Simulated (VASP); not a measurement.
A run of VASP 6.6.1 is set up as follows.

Contents of INCAR:

```
PREC     = Accurate       # precision mode
ENCUT    = 520            # plane-wave cutoff, eV
EDIFF    = 1E-7           # SCF threshold, eV
ISMEAR   = 0              # smearing method
SIGMA    = 0.1            # smearing width, eV
LREAL    = F              # projectors in reciprocal space
LASPH    = T              # aspherical terms in the spheres
NELM     = 80             # most SCF steps
ALGO     = Fast           # electronic algorithm
ISIF     = 2              # what is computed and relaxed
LWAVE    = F              # write WAVECAR
LCHARG   = F              # write CHGCAR
GGA      = PE             # functional
NBANDS   = 12             # bands
```

KPOINTS

```
Automatic mesh
0
Gamma
  20 20 20
```

File POSCAR:

```
Cr
1.0
   -1.3645149251      1.3645149251      1.3645149251
    1.3645149251     -1.3645149251      1.3645149251
    1.3645149251      1.3645149251     -1.3645149251
Cr
1
Direct
    0.0000000000      0.0000000000      0.0000000000
```

Potentials or basis: VASP PAW PBE potentials, release 64 (Cr_pv).

The run is started by

```console
$ cat potpaw_PBE.64/Cr_pv/POTCAR > POTCAR
$ mpirun -np 1 vasp_std > vasp.out
```

(1) Predict the pressure.

(2) What does it give for the band gap on the k mesh?

Answers

(1) 42.8 GPa.

(2) zero (band 6 reaches 15.83 eV, above the bottom of band 7 at 11.82 eV).

Caveat: the run has no spin polarisation.

Time and hardware: the PBE single point behind this needed 19 s of wall time on one MPI rank of Intel Xeon 6975P-C. The host was shared with other jobs, which can slow a run.
